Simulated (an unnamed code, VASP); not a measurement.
## One calculation of BN, two programs

```xyz
4
Lattice="2.4463 0.0000 0.0000 -1.2232 2.1186 0.0000 0.0000 0.0000 7.2039" Properties=species:S:1:pos:R:3 pbc="T T T"
B     0.0000    1.4124    1.8010
B     1.2232    0.7062    5.4029
N     0.0000    1.4124    5.4029
N     1.2232    0.7062    1.8010
```

Alike in both runs: task single point; functional LDA; k mesh 12 × 12 × 4; occupations gaussian, width 0.05 eV; no spin polarisation.

|  | VASP | unnamed code |
| --- | --- | --- |
| version | VASP 6.6.1 | unnamed code |
| potentials or method | VASP PAW LDA potentials, release 64 (B, N), cutoff 520 eV | scalar-relativistic, plane waves, PAW |
| valence electrons in the cell | 16 | 16 |

```csv
,VASP,unnamed code,unnamed code less VASP
gap on the k mesh at the Fermi level (eV),4.32,4.33,+0.013
least direct gap on the mesh (eV),4.69,4.70,+0.006
pressure (GPa),12.6,12.0,-0.57
"traceless stress, the component that is largest in VASP (GPa)",-14.19,-13.43,+0.769
```

LDA's correlation is that of Perdew and Zunger in VASP and of Perdew and Wang (1992) in the unnamed code.

Run times:

- unnamed code: 1.9 s of wall time on 1 thread of an Intel Xeon 6975P-C (Granite Rapids), started by `dft run input.yaml --threads 1 --pin off --max-ram 2048MiB --backend cpu --events-out ev --progress --plain --runs-dir out`.

Each time is that of a single run on a shared host, so it is rough. A time includes anything else that the run computed. The unnamed code was a development build.
